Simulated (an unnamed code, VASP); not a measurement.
# One calculation of K3MoS, two programs

```
K Mo S
1.0
     5.76561    0.00000    0.00000
     0.00000    5.76561    0.00000
     0.00000    0.00000    5.76561
K Mo S
3 1 1
Direct
  0.00000 0.50000 0.00000
  0.00000 0.00000 0.50000
  0.50000 0.00000 0.00000
  0.00000 0.00000 0.00000
  0.50000 0.50000 0.50000
```

Change from the starting cell: species swapped into the BaPbO3 type (Pm-3m, No. 221).

Alike in both runs: functional PBE; k mesh 8 × 8 × 8; occupations gaussian, width 0.1 eV; no spin polarisation.

The unnamed code relaxed the structure, and its values are those at the end. VASP's run is a single point on that final structure, the one shown.

|  | VASP | unnamed code |
| --- | --- | --- |
| version | VASP 6.6.1 | unnamed code |
| potentials or method | VASP PAW PBE potentials, release 64 (K_sv, Mo_sv, S), cutoff 520 eV | scalar-relativistic, plane waves, PAW |
| valence electrons in the cell | 47 | 47 |

The unnamed code gave:

- gap on the k mesh at the Fermi level (eV): none
- pressure (GPa): 0.0

Question: Estimate VASP's values.

Answer: gap on the k mesh at the Fermi level (eV): none; pressure (GPa): 0.1.

A gap of «none» marks a metal or a gap that the smearing closes.

Cost of the runs:

- unnamed code: 24 s of wall time on 1 thread of an Arm Neoverse V2, started by `dft run input.yaml --threads 1 --pin off --max-ram 2048MiB --backend cpu --events-out ev --progress --plain --runs-dir out`.

Each time is that of a single run on a shared host, so it is rough. The unnamed code's time covers its whole relaxation, of 2 steps. The unnamed code was a development build. These times show the scale of the cost.
